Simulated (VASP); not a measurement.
Here is a VASP 6.6.1 calculation.

Contents of INCAR:

```
PREC     = Accurate       # precision mode
ENCUT    = 400            # plane-wave cutoff, eV
EDIFF    = 1E-6           # SCF threshold, eV
ISMEAR   = 0              # smearing method
SIGMA    = 0.02           # smearing width, eV
LREAL    = F              # projectors in reciprocal space
LASPH    = T              # aspherical terms in the spheres
NELM     = 120            # most SCF steps
ALGO     = Normal         # electronic algorithm
ISIF     = 2              # what is computed and relaxed
LWAVE    = F              # write WAVECAR
LCHARG   = T              # write CHGCAR
LDIPOL   = T            
IDIPOL   = 3            
DIPOL    = 0.5 0.5 0.500
GGA      = PE             # functional
IVDW     = 12             # dispersion correction
LELF     = T              # ELF
LVHAR    = T            
LVACPOTAV= T            
NBANDS   = 20             # bands
GGA_COMPAT= F            
NELMDL   = -8
```

Contents of KPOINTS:

```
Automatic mesh
0
Gamma
  9 9 1
```

The input POSCAR:

```
SnSe2
1.0
    3.8250000000      0.0000000000      0.0000000000
   -1.9125000000      3.3125471695      0.0000000000
    0.0000000000      0.0000000000     32.3737046298
Se Sn
2 1
Direct
    0.6666666667      0.3333333333      0.4492798239
    0.3333333333      0.6666666667      0.5507201761
    0.0000000000      0.0000000000      0.5000000000
```

Potentials or basis: VASP PAW PBE potentials, release 64 (Se, Sn_d).

The run is started by

```bash
$ cat potpaw_PBE.64/Se/POTCAR potpaw_PBE.64/Sn_d/POTCAR > POTCAR
$ mpirun -np 1 vasp_std > vasp.out
```

Problem. Estimate the largest force.

Solution. 0.375 eV/Å.

Problem. Estimate the band gap on the k mesh.

Solution. 0.70 eV (least direct gap 1.07 eV).

Forces on the atoms (eV/Å):
```
Se   0.000  0.000  0.375
Se   0.000  0.000 -0.375
Sn   0.000  0.000  0.000
```

Caveat: semilocal functionals underestimate gaps, and a narrow one can read as zero; spin-orbit coupling is left out, which moves the levels of the heavy elements.

The PBE+D3(BJ) single point behind this (3 atoms in its input) needed 2.5 min on one MPI rank of Intel Xeon 8481C. The host was shared, so the time is rough.
